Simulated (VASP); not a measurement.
Here is a VASP 6.6.1 calculation.

Contents of INCAR:

```
SYSTEM = LuH2
ALGO = Normal
EDIFF = 1E-6
ENCUT = 600
GGA = PS
GGA_COMPAT = .False.
ISIF = 2
ISMEAR = -1
LASPH = .True.
LCHARG = .False.
LREAL = .False.
LWAVE = .False.
NBANDS = 20
NELM = 120
PREC = Accurate
SIGMA = 0.1
```

File KPOINTS:

```
k-points
0
Gamma
  11 11 11
  0 0 0
```

The input POSCAR:

```
LuH2
1.0
    0.0000000000      2.4791512122      2.4791512122
    2.4791512122      0.0000000000      2.4791512122
    2.4791512122      2.4791512122      0.0000000000
Lu H
1 2
Direct
    0.0000000000      0.0000000000      0.0000000000
    0.2500000000      0.2500000000      0.2500000000
    0.7500000000      0.7500000000      0.7500000000
```

Potentials or basis: VASP PAW PBE potentials, release 64 (Lu, H).

The run is started by

```bash
$ cat potpaw_PBE.64/Lu/POTCAR potpaw_PBE.64/H/POTCAR > POTCAR
$ mpirun -np 1 vasp_std > vasp.out
```

(1) What does it give for the pressure?

(2) Predict the band gap on the k mesh.

Results:

(1) 0.5 GPa.

(2) zero (an odd number of electrons rules out a gap without spin polarisation).

Caveat: the PAW data sets were made with another functional, which shifts forces and pressure a little; spin-orbit coupling is left out, which moves the levels of the heavy elements; an odd number of electrons without spin polarisation forces a metal; a magnetic or distorted state may lie lower.

Timing: the PBEsol single point behind this (3 atoms in its input) needed 70 s (wall time) on one MPI rank of Intel Xeon 8259CL. The host was shared with other jobs.
